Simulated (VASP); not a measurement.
# Sb (P6_3/mmc) in VASP: settings compared

The runs below take Sb through elastic constants, with PBEsol, LDA.

Program: VASP 6.6.1. These are calculated values, not measurements. Logs are shortened: lines on timing, memory, paths and dates and some standing lists are left out, and cuts for length are marked.

## 1. The cell of the first run

Symmetry: P6_3/mmc, No. 194, hexagonal system. The conventional cell has a = 3.355 Å, b = 3.355 Å, c = 5.470 Å, α = 90.00°, β = 90.00°, γ = 120.00°. Within 4.4 Å of Sb (site symmetry -6m2) lie 12 Sb at 3.35 Å.

This isn't the form of Sb at room conditions, which is rhombohedral.

## 2. Elastic constants, PBEsol

INCAR

```
  PREC = Accurate
  ENCUT = 500
  EDIFF = 1E-8
  ISMEAR = -1
  SIGMA = 0.05
  LREAL = F
  LASPH = T
  NELM = 120
  ALGO = Normal
  ISIF = 3
  LWAVE = F
  LCHARG = T
  GGA = PS
  IBRION = 6
  NFREE = 2
  POTIM = 0.015
  NSW = 1
  GGA_COMPAT = F
```

KPOINTS

```
regular mesh
0
Gamma
  7 7 4
```

POSCAR

```
Sb
1.0
    3.3545324186      0.0000000000      0.0000000000
   -1.6772662093      2.9051102923      0.0000000000
    0.0000000000      0.0000000000      5.4701606500
Sb
2
Direct
    0.6666666667      0.3333333333      0.7500000000
    0.3333333333      0.6666666667      0.2500000000
```

Potentials or basis: VASP PAW PBE potentials, release 64 (Sb_d_GW).

Launch:

```sh
cat potpaw_PBE.64/Sb_d_GW/POTCAR > POTCAR
mpirun -np 1 vasp_std > vasp.out
```

OUTCAR:

```text
PREC = Accurate
   ENCUT = 500
   EDIFF = 1E-8
   ISMEAR = -1
   LREAL = F
   LASPH = T
   NELM = 120
   ISIF = 3
   GGA = PS
   IBRION = 6
   NFREE = 2
   POTIM = 0.015
   NSW = 1

 ion  position               nearest neighbor table
   1  0.667  0.333  0.750-   2 3.35   2 3.35   2 3.35   2 3.35   2 3.35   2 3.35
   2  0.333  0.667  0.250-   1 3.35   1 3.35   1 3.35   1 3.35   1 3.35   1 3.35

  LATTYP: Found a hexagonal cell.
 ALAT       =     3.3545324186
 C/A-ratio  =     1.6306775334

  Lattice vectors:

 A1 = (   3.3545324186,   0.0000000000,   0.0000000000)
 A2 = (  -1.6772662093,   2.9051102923,   0.0000000000)
 A3 = (   0.0000000000,   0.0000000000,   5.4701606500)

Analysis of symmetry for initial positions (statically):
=====================================================================
 Subroutine PRICEL returns:
 Original cell was already a primitive cell.

 Routine SETGRP: Setting up the symmetry group for a
 hexagonal supercell.

 Subroutine GETGRP returns: Found 24 space group operations
 (whereof 12 operations were pure point group operations)
 out of a pool of 24 trial point group operations.

The static configuration has the point symmetry D_3d.
 The point group associated with its full space group is D_6h.

Analysis of symmetry for dynamics (positions and initial velocities):
=====================================================================
 Subroutine PRICEL returns:
 Original cell was already a primitive cell.

 Routine SETGRP: Setting up the symmetry group for a
 hexagonal supercell.

 Subroutine GETGRP returns: Found 24 space group operations
 (whereof 12 operations were pure point group operations)
 out of a pool of 24 trial point group operations.

The dynamic configuration has the point symmetry D_3d.
[... 877 lines left out ...]

  FORCE on cell =-STRESS in cart. coord.  units (eV):
  Direction    XX          YY          ZZ          XY          YZ          ZX
  --------------------------------------------------------------------------------------
  -------------------------------------------------------------------------------------
  Total       -0.3040854     -0.3040854     -0.7056126      0.0000000      0.0000000     -0.0000000
  in kB       -9.1392680     -9.1392680    -21.2071439      0.0000000      0.0000000     -0.0000000
  external PRESSURE =     -13.1618933 kB  Pullay stress =       0.0000000 kB
[... 17 lines left out ...]
  FREE ENERGIE OF THE ION-ELECTRON SYSTEM (eV)
  ---------------------------------------------------
  free  energy   TOTEN  =        -8.7048161919 eV

  energy  without entropy=       -8.6917808784  energy(sigma->0) =       -8.69829854

 INTERNAL STRAIN TENSORS FROM STRAINED CELLS
 ============================================

 INTERNAL STRAIN TENSOR FOR ION    1 for displacements in x,y,z  (eV/Angst):
          X           Y           Z          XY          YZ          ZX
  --------------------------------------------------------------------------------
  x    -0.00000     0.00000    -0.00000     0.91540    -0.00000    -0.00000
  y     0.85896    -0.86410     0.00000    -0.00335     0.02850     0.00687
  z     0.00000    -0.00000     0.00000     0.00000    -0.02590     0.00000

 INTERNAL STRAIN TENSORS FROM DISPLACED ATOMS
 ============================================

 INTERNAL STRAIN TENSOR FOR ION    1 for displacements in x,y,z  (eV/Angst):
          X           Y           Z          XY          YZ          ZX
  --------------------------------------------------------------------------------
  x     0.00000     0.00000     0.00000     0.80520     0.00000     0.00000
  y     0.80520    -0.80520    -0.00000    -0.00000     0.00000     0.00000
  z     0.00000    -0.00000     0.00000     0.00000     0.00000     0.00000

 INTERNAL STRAIN TENSOR FOR ION    2 for displacements in x,y,z  (eV/Angst):
          X           Y           Z          XY          YZ          ZX
  --------------------------------------------------------------------------------
  x     0.00000     0.00000     0.00000    -0.80520     0.00000     0.00000
  y    -0.80520     0.80520     0.00000     0.00000     0.00000     0.00000
  z    -0.00000     0.00000    -0.00000     0.00000     0.00000     0.00000

 Eigenvectors and eigenvalues of the dynamical matrix
 ----------------------------------------------------

   1 f  =    2.141073 THz    13.452760 2PiTHz   71.418518 cm-1     8.854764 meV
             X         Y         Z           dx          dy          dz
      1.677266  0.968370  4.102620     0.000000    0.000000   -0.707107
     -0.000000  1.936740  1.367540    -0.000000    0.000000    0.707107

   2 f  =    0.000000 THz     0.000000 2PiTHz    0.000001 cm-1     0.000000 meV
             X         Y         Z           dx          dy          dz
      1.677266  0.968370  4.102620    -0.085307   -0.701942   -0.000000
     -0.000000  1.936740  1.367540    -0.085307   -0.701942    0.000000

   3 f/i=    0.000000 THz     0.000000 2PiTHz    0.000000 cm-1     0.000000 meV
             X         Y         Z           dx          dy          dz
      1.677266  0.968370  4.102620    -0.000000    0.000000    0.707107
     -0.000000  1.936740  1.367540     0.000000    0.000000    0.707107
[... 11 lines left out ...]
   6 f/i=    2.481784 THz    15.593512 2PiTHz   82.783418 cm-1    10.263831 meV
             X         Y         Z           dx          dy          dz
      1.677266  0.968370  4.102620    -0.707107   -0.000001   -0.000000
     -0.000000  1.936740  1.367540     0.707107    0.000001    0.000000

--------------------------------------------------------------------------------------------------------

 ELASTIC MODULI CONTR FROM IONIC RELAXATION (kBar)
 Direction    XX          YY          ZZ          XY          YZ          ZX
 --------------------------------------------------------------------------------
 XX          -0.0000      0.0000     -0.0000      0.0000      0.0000      0.0000
 YY           0.0000     -0.0000      0.0000     -0.0000      0.0000      0.0000
 ZZ          -0.0000      0.0000     -0.0000      0.0000      0.0000      0.0000
 XY           0.0000     -0.0000      0.0000     -0.0000      0.0000      0.0000
 YZ           0.0000      0.0000      0.0000      0.0000      0.0000      0.0000
 ZX           0.0000      0.0000      0.0000      0.0000      0.0000      0.0000
 --------------------------------------------------------------------------------

 TOTAL ELASTIC MODULI (kBar)
 Direction    XX          YY          ZZ          XY          YZ          ZX
 --------------------------------------------------------------------------------
 XX        1112.0118    393.0135    369.9589      0.0000     -0.0000      0.0000
 YY         393.0135   1112.0118    369.9589     -0.0000      0.0000     -0.0000
 ZZ         369.9589    369.9589   1161.3181      0.0000      0.0000      0.0000
 XY           0.0000     -0.0000      0.0000    359.4991      0.0000      0.0000
 YZ           0.0000      0.0000      0.0000      0.0000    210.1759      0.0000
 ZX           0.0000     -0.0000      0.0000      0.0000      0.0000    210.1761
 --------------------------------------------------------------------------------
```

OSZICAR:

```text
N       E                     dE             d eps       ncg     rms          rms(c)
DAV:   1     0.207755740627E+03    0.20776E+03   -0.97993E+03  1235   0.147E+04
DAV:   2     0.157810535814E+02   -0.19197E+03   -0.18780E+03  1808   0.116E+03
DAV:   3    -0.774132373636E+01   -0.23522E+02   -0.23073E+02  1777   0.242E+02
DAV:   4    -0.869347989387E+01   -0.95216E+00   -0.92772E+00  1613   0.417E+01
[... 208 lines left out ...]
DAV:   5    -0.870481665196E+01    0.18346E-05   -0.43698E-05  1882   0.125E-01    0.313E-03
DAV:   6    -0.870481660898E+01    0.42985E-07   -0.13284E-06  1829   0.113E-02    0.374E-03
DAV:   7    -0.870481619995E+01    0.40902E-06   -0.12636E-06  1986   0.240E-02    0.751E-04
DAV:   8    -0.870481619994E+01    0.17280E-10   -0.20381E-07  1679   0.843E-03    0.572E-04
DAV:   9    -0.870481619192E+01    0.80163E-08   -0.95023E-09   764   0.487E-03
  17 F= -.87048162E+01 E0= -.86982985E+01  d E =-.130353E-01
```

stdout:

```text
POSCAR found type information on POSCAR Sb
 POSCAR found :  1 types and       2 ions
 scaLAPACK will be used
 -----------------------------------------------------------------------------
|                                                                             |
|                                                                             |
|     You enforced a specific xc type in the INCAR file but a different       |
|     I HOPE YOU KNOW WHAT YOU ARE DOING!                                     |
[... 32 lines left out ...]
 Finite differences progress:
 bond charge predicted
 Finite differences progress:
 bond charge predicted
 Finite differences progress:
 bond charge predicted
 Finite differences progress:
 bond charge predicted
 Finite differences progress:
 bond charge predicted
 Finite differences progress:
 bond charge predicted
 Finite differences progress:
```

Wall time 11 min (1 thread of Intel Xeon Platinum 8259CL at 2.50GHz (Skylake/Cascade Lake), shared host); peak memory 0.28 GiB.

What came out:

* Voigt bulk modulus: 61 GPa
* Highest phonon frequency at Γ: 71 cm⁻¹
* Most unstable mode: 83i cm⁻¹

Phonon frequencies in cm⁻¹ (negative: imaginary):
```
              q point       frequencies
(0.000, 0.000, 0.000)  -83 -83 0 0 0 71
```

Elastic tensor in Voigt notation (GPa, in the Cartesian axes of the cell as first typed):
```
110  38  35   0   0   0
 38 110  35   0   0   0
 35  35 114   0   0   0
  0   0   0  21   0   0
  0   0   0   0  21   0
  0   0   0   0   0  36
```

Clamped-ion elastic tensor (GPa):
```
110  38  35   0   0   0
 38 110  35   0   0   0
 35  35 114   0   0   0
  0   0   0  21   0   0
  0   0   0   0  21   0
  0   0   0   0   0  36
```

Pressure term: the pressures along x, y and z are −0.92, −0.92 and −2.1 GPa, from the first "in kB" line of OUTCAR. That line isn't among those quoted here. With IBRION = 6, VASP's tables follow a convention in which the nine constants of the upper-left block (C11, C12, …, C33) lack the cell's pressure, while stability, moduli and sound speeds follow from the slopes of stress against strain, which include it. So each of those nine had the mean of the pressures along its two axes added, and the others, such as C44, are unchanged. For a stress that isn't hydrostatic this is approximate, and the constants may still be off by about 1.2 GPa. That makes C11 110 GPa in place of 111, and the Voigt bulk modulus 61 GPa in place of 63. The table in the OUTCAR excerpt is as VASP printed it.

Caveat: the cell is under stress, which shifts elastic constants; some modes are imaginary; the PAW data sets were made with another functional, which shifts forces and pressure a little; spin-orbit coupling is left out, which moves the levels of the heavy elements.

## 3. Elastic constants, LDA

INCAR

```
PREC = Accurate ; ENCUT = 500
EDIFF = 1E-8 ; ISMEAR = -1
SIGMA = 0.05 ; LREAL = False
LASPH = True ; NELM = 120
ALGO = Normal ; ISIF = 3
LWAVE = False ; LCHARG = False
IBRION = 6 ; NFREE = 2
POTIM = 0.015 ; NSW = 1
GGA_COMPAT = False
```

KPOINTS

```
Automatic mesh
0
Gamma
  7 7 4
```

POSCAR is that of step 2.

Potentials or basis: VASP PAW LDA potentials, release 64 (Sb_d_GW).

Launch:

```sh
cat potpaw_LDA.64/Sb_d_GW/POTCAR > POTCAR
mpirun -np 1 vasp_std > vasp.out
```

It took 8.1 min on 1 thread of Intel Xeon Platinum 8259CL at 2.50GHz (Skylake/Cascade Lake), shared host; peak memory 0.29 GiB.

The run converged. Its results:

```yaml
Voigt_bulk_modulus: 59 GPa
Highest_phonon_frequency_at_Γ: 60 cm⁻¹
Most_unstable_mode: 79i cm⁻¹
```

Phonon frequencies in cm⁻¹ (negative: imaginary):
| q point | frequencies |
| --- | --- |
| (0.000, 0.000, 0.000) | -79 -79 0 0 0 60 |

Elastic tensor in Voigt notation (GPa, in the Cartesian axes of the cell as first typed):
```
106  37  35   0   0   0
 37 106  35   0   0   0
 35  35 110   0   0   0
  0   0   0  19   0   0
  0   0   0   0  19   0
  0   0   0   0   0  35
```

Clamped-ion elastic tensor (GPa):
```
106  37  35   0   0   0
 37 106  35   0   0   0
 35  35 110   0   0   0
  0   0   0  19   0   0
  0   0   0   0  19   0
  0   0   0   0   0  35
```

Pressure term: here the pressures along x, y and z are −2.0, −2.0 and −3.2 GPa, so each of the nine constants of the upper-left block (C11, C12, …, C33) had the mean of the pressures along its two axes added. For a stress that isn't hydrostatic this is approximate, and the constants may still be off by about 1.2 GPa. That makes C11 106 GPa in place of 108, and the Voigt bulk modulus 59 GPa in place of 62.

Caveat: the cell is under stress, which shifts elastic constants; some modes are imaginary; spin-orbit coupling is left out, which moves the levels of the heavy elements.
